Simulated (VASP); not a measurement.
# RuS2 (Pa-3) in VASP: single point with PBE

Aim: the single point of RuS2 with PBE.

All numbers are computed with VASP 6.6.1; they aren't measurements. Logs are shortened: lines on timing, memory, paths and dates and some standing lists are left out, and cuts for length are marked.

**1. The cell of the first run**

The structure is cubic, space group Pa-3 (No. 205). Conventional cell: a = 5.649 Å, b = 5.649 Å, c = 5.649 Å, α = 90.00°, β = 90.00°, γ = 90.00°. Ru (site symmetry -3) has 6 S at 2.36 Å within 3.1 Å. Within 2.9 Å of S (site symmetry 3) lie 1 S at 2.22 Å and 3 Ru at 2.36 Å.

**2. Single point, PBE**

INCAR

```
SYSTEM = RuS2
PREC = Accurate
ENCUT = 520
EDIFF = 1E-7
ISMEAR = 0
SIGMA = 0.02
LREAL = .False.
LASPH = .True.
NELM = 100
ALGO = Normal
ISIF = 2
LWAVE = .False.
LCHARG = .False.
GGA = PE
NBANDS = 64
```

KPOINTS

```
regular mesh
0
Gamma
  6 6 6
  0 0 0
```

POSCAR

```
RuS2
1.0
    5.6489719693      0.0000000000      0.0000000000
    0.0000000000      5.6489719693      0.0000000000
    0.0000000000      0.0000000000      5.6489719693
Ru S
4 8
Direct
    0.0000000000      0.5000000000      0.5000000000
    0.5000000000      0.5000000000      0.0000000000
    0.5000000000      0.0000000000      0.5000000000
    0.0000000000      0.0000000000      0.0000000000
    0.3866816897      0.1133183103      0.8866816897
    0.1133183103      0.8866816897      0.3866816897
    0.8866816897      0.3866816897      0.1133183103
    0.6133183103      0.6133183103      0.6133183103
    0.3866816897      0.3866816897      0.3866816897
    0.1133183103      0.6133183103      0.8866816897
    0.8866816897      0.1133183103      0.6133183103
    0.6133183103      0.8866816897      0.1133183103
```

Potentials or basis: VASP PAW PBE potentials, release 64 (Ru_pv, S).

Run with:

```bash
$ cat potpaw_PBE.64/Ru_pv/POTCAR potpaw_PBE.64/S/POTCAR > POTCAR
$ mpirun -np 1 vasp_std > vasp.out
```

OUTCAR:

```text
SYSTEM = RuS2
   PREC = Accurate
   ENCUT = 520
   EDIFF = 1E-7
   ISMEAR = 0
   LREAL = .False.
   LASPH = .True.
   NELM = 100
   ISIF = 2
   GGA = PE

 ion  position               nearest neighbor table
   1  0.000  0.500  0.500-   6 2.36   7 2.36   8 2.36   9 2.36  10 2.36  11 2.36
   2  0.500  0.500  0.000-   5 2.36   7 2.36   8 2.36   9 2.36  10 2.36  12 2.36
   3  0.500  0.000  0.500-   5 2.36   6 2.36   8 2.36   9 2.36  11 2.36  12 2.36
   4  0.000  0.000  0.000-   5 2.36   6 2.36   7 2.36  10 2.36  11 2.36  12 2.36
   5  0.387  0.113  0.887-  12 2.22   3 2.36   4 2.36   2 2.36
   6  0.113  0.887  0.387-  11 2.22   3 2.36   4 2.36   1 2.36
   7  0.887  0.387  0.113-  10 2.22   2 2.36   4 2.36   1 2.36
   8  0.613  0.613  0.613-   9 2.22   2 2.36   3 2.36   1 2.36
   9  0.387  0.387  0.387-   8 2.22   2 2.36   3 2.36   1 2.36
  10  0.113  0.613  0.887-   7 2.22   2 2.36   4 2.36   1 2.36
  11  0.887  0.113  0.613-   6 2.22   3 2.36   4 2.36   1 2.36
  12  0.613  0.887  0.113-   5 2.22   3 2.36   4 2.36   2 2.36

  LATTYP: Found a simple cubic cell.
 ALAT       =     5.6489719693

  Lattice vectors:

 A1 = (   5.6489719693,   0.0000000000,   0.0000000000)
 A2 = (   0.0000000000,   5.6489719693,   0.0000000000)
 A3 = (   0.0000000000,   0.0000000000,   5.6489719693)

Analysis of symmetry for initial positions (statically):
=====================================================================
 Subroutine PRICEL returns:
 Original cell was already a primitive cell.

 Routine SETGRP: Setting up the symmetry group for a
 simple cubic supercell.

 Subroutine GETGRP returns: Found 24 space group operations
 (whereof  6 operations were pure point group operations)
 out of a pool of 48 trial point group operations.

The static configuration has the point symmetry S_6 .
 The point group associated with its full space group is T_h .

Analysis of symmetry for dynamics (positions and initial velocities):
=====================================================================
 Subroutine PRICEL returns:
 Original cell was already a primitive cell.

 Routine SETGRP: Setting up the symmetry group for a
 simple cubic supercell.

 Subroutine GETGRP returns: Found 24 space group operations
 (whereof  6 operations were pure point group operations)
 out of a pool of 48 trial point group operations.

The dynamic configuration has the point symmetry S_6 .
 The point group associated with its full space group is T_h .

 Subroutine INISYM returns: Found 24 space group operations
[... 127 lines left out ...]
   NELECT =     104.0000    total number of electrons
   NUPDOWN=      -1.0000    fix difference up-down
   EMIN   =  10.00;   EMAX   =-10.00  energy-range for DOS
   EFERMI =   0.00;   METHOD = LEGACY
   ISMEAR =     0;   SIGMA  =   0.02  broadening in eV -4-tet -1-fermi 0-gaus
   EFERMI_NEDOS =   21; number of points for ismear=-14 and -15
   IALGO  =     38    algorithm
   IMIX   =      4    mixing-type and parameters
     AMIX     =   0.40;   BMIX     =  1.00
     AMIX_MAG =   1.60;   BMIX_MAG =  1.00
  volume/ion in A,a.u.               =      15.02       101.37
  Fermi-wavevector in a.u.,A,eV,Ry     =   1.362856  2.575424 25.271128  1.857376
  Thomas-Fermi vector in A             =   2.489309
   LORBIT       =      0    0 simple, 1 ext, 2 COOP (PROOUT), +10 PAW based schemes
   GGA     = PE    functional components
   LHFCALC =     F    Hartree Fock is set to
   AEXX    =    0.0000 exact exchange contribution
   IVDW    =     0    specifies the selected vdW correction
   LEPSILON=     F    determine dielectric tensor
   LRPA    =     F    only Hartree local field effects (RPA)
 non-spin polarized calculation
 Gauss-broadening in eV      SIGMA  =   0.02
  energy-cutoff  :      520.00
  volume of cell :      180.26
 maximum number of plane-waves:      4945
   NGX = 21   NGY = 21   NGZ = 21

 number of electron     104.0000050 magnetization

 Free energy of the ion-electron system (eV)
  ---------------------------------------------------
  ext. energy  EPLUGINS =         0.00000000
  ---------------------------------------------------
  free energy    TOTEN  =       -76.60056376 eV

  energy without entropy =      -76.60056376  energy(sigma->0) =      -76.60056376

 E-fermi :   8.8575     XC(G=0): -11.8450

 val. band max:        8.7058839232   @ k =   0.5000   0.0000   0.0000
 cond. band min:       9.2959074600   @ k =   0.0000   0.0000   0.0000
 fundamental gap:      0.5900235368
 Fermi energy:         8.8574976366

 k-point     1 :       0.0000    0.0000    0.0000
  band No.  band energies     occupation
      1     -33.2607      2.00000
      2     -33.2607      2.00000
      3     -33.2607      2.00000
      4     -33.2519      2.00000
      5     -33.2519      2.00000
      6     -33.2490      2.00000
[... 1597 lines left out ...]
     63      12.3920      0.00000
     64      12.3920      0.00000

------------------------ aborting loop because EDIFF is reached ----------------------------------------

  FORCE on cell =-STRESS in cart. coord.  units (eV):
  Direction    XX          YY          ZZ          XY          YZ          ZX
  --------------------------------------------------------------------------------------
  -------------------------------------------------------------------------------------
  Total       -0.2896961     -0.2896961     -0.2896961      0.0000000      0.0000000      0.0000000
  in kB       -2.5748086     -2.5748086     -2.5748086      0.0000000      0.0000000      0.0000000
  external PRESSURE =      -2.5748086 kB  Pullay stress =       0.0000000 kB

 VOLUME and BASIS-vectors are now :
 -----------------------------------------------------------------------------
  energy-cutoff  :      520.00
  volume of cell :      180.26
      direct lattice vectors                 reciprocal lattice vectors
     5.648971969  0.000000000  0.000000000     0.177023360  0.000000000  0.000000000
     0.000000000  5.648971969  0.000000000     0.000000000  0.177023360  0.000000000
     0.000000000  0.000000000  5.648971969     0.000000000  0.000000000  0.177023360

 POSITION                                       TOTAL-FORCE (eV/Angst)
 -----------------------------------------------------------------------------------
      0.00000      2.82449      2.82449        -0.000000     -0.000000      0.000000
      2.82449      2.82449      0.00000        -0.000000     -0.000000      0.000000
      2.82449      0.00000      2.82449        -0.000000     -0.000000      0.000000
      0.00000      0.00000      0.00000        -0.000000     -0.000000      0.000000
      2.18435      0.64013      5.00884         0.020691     -0.020691      0.020691
      0.64013      5.00884      2.18435        -0.020691      0.020691      0.020691
      5.00884      2.18435      0.64013         0.020691      0.020691     -0.020691
      3.46462      3.46462      3.46462        -0.020691     -0.020691     -0.020691
      2.18435      2.18435      2.18435         0.020691      0.020691      0.020691
      0.64013      3.46462      5.00884        -0.020691     -0.020691      0.020691
      5.00884      0.64013      3.46462         0.020691     -0.020691     -0.020691
      3.46462      5.00884      0.64013        -0.020691      0.020691     -0.020691
 -----------------------------------------------------------------------------------
    total drift:                               -0.000000     -0.000000     -0.000000

  FREE ENERGIE OF THE ION-ELECTRON SYSTEM (eV)
  ---------------------------------------------------
  free  energy   TOTEN  =       -76.6005637616 eV

  energy  without entropy=      -76.6005637616  energy(sigma->0) =      -76.60056376
```

OSZICAR:

```text
N       E                     dE             d eps       ncg     rms          rms(c)
DAV:   1     0.996557934950E+03    0.99656E+03   -0.56481E+04  3352   0.159E+03
DAV:   2    -0.398052578787E+01   -0.10005E+04   -0.96716E+03  3376   0.421E+02
DAV:   3    -0.764858911738E+02   -0.72505E+02   -0.70706E+02  3912   0.101E+02
DAV:   4    -0.784596531695E+02   -0.19738E+01   -0.19559E+01  3552   0.162E+01
DAV:   5    -0.784986044798E+02   -0.38951E-01   -0.38929E-01  3720   0.245E+00    0.362E+01
DAV:   6    -0.773944401294E+02    0.11042E+01   -0.12048E+01  3280   0.188E+01    0.158E+01
DAV:   7    -0.769143941314E+02    0.48005E+00   -0.54664E+00  3272   0.138E+01    0.129E+01
DAV:   8    -0.766043542144E+02    0.31004E+00   -0.10676E+00  3184   0.599E+00    0.802E-01
DAV:   9    -0.766005290425E+02    0.38252E-02   -0.70630E-02  3424   0.107E+00    0.411E-01
DAV:  10    -0.766004675522E+02    0.61490E-04   -0.67172E-03  3392   0.394E-01    0.201E-01
DAV:  11    -0.766005416156E+02   -0.74063E-04   -0.10999E-03  3408   0.156E-01    0.714E-02
DAV:  12    -0.766005749813E+02   -0.33366E-04   -0.30831E-04  3312   0.910E-02    0.575E-02
DAV:  13    -0.766005658493E+02    0.91320E-05   -0.32623E-05  3312   0.351E-02    0.199E-02
DAV:  14    -0.766005644063E+02    0.14430E-05   -0.42520E-06  3744   0.882E-03    0.596E-03
DAV:  15    -0.766005637405E+02    0.66584E-06   -0.33024E-07  2608   0.234E-03    0.350E-03
DAV:  16    -0.766005637616E+02   -0.21144E-07   -0.34399E-08  1536   0.798E-04
   1 F= -.76600564E+02 E0= -.76600564E+02  d E =-.345653E-28
```

stdout:

```text
POSCAR found type information on POSCAR RuS
 POSCAR found :  2 types and      12 ions
 scaLAPACK will be used
 LDA part: xc-table for (Slater+PW92), standard interpolation
 POSCAR, INCAR and KPOINTS ok, starting setup
 FFT: planning ... GRIDC
 FFT: planning ... GRID_SOFT
 FFT: planning ... GRID
 WAVECAR not read
 entering main loop
```

It took 3.8 min on 1 thread of Intel Xeon Platinum 8259CL at 2.50GHz (Skylake/Cascade Lake), shared host; peak memory 0.37 GiB.

What came out:

```yaml
Free_energy: -76.6006 eV
Pressure: -0.3 GPa
Largest_force: 0.036 eV/Å
Band_gap_on_the_k_mesh: 0.59 eV (least direct gap 0.81 eV)
```

Forces on the atoms (eV/Å):
```
Ru   0.000  0.000  0.000
Ru   0.000  0.000  0.000
Ru   0.000  0.000  0.000
Ru   0.000  0.000  0.000
S    0.021 -0.021  0.021
S   -0.021  0.021  0.021
S    0.021  0.021 -0.021
S   -0.021 -0.021 -0.021
S    0.021  0.021  0.021
S   -0.021 -0.021  0.021
S    0.021 -0.021 -0.021
S   -0.021  0.021 -0.021
```

Levels at points of the mesh, in eV from the valence-band top:
```csv
k point,band 50,band 51,band 52,band 53,band 54,band 55
"(0.00, 0.00, 0.00)",-0.52,-0.52,-0.22,0.59,2.47,2.47
"(0.50, 0.00, 0.00)",-0.27,0.00,0.00,1.99,1.99,2.17
"(0.50, 0.50, 0.00)",-0.11,-0.11,-0.11,2.35,2.35,2.35
"(0.50, 0.50, 0.50)",-0.67,-0.67,-0.67,2.17,2.17,2.17
```

A k mesh can miss the band edges.
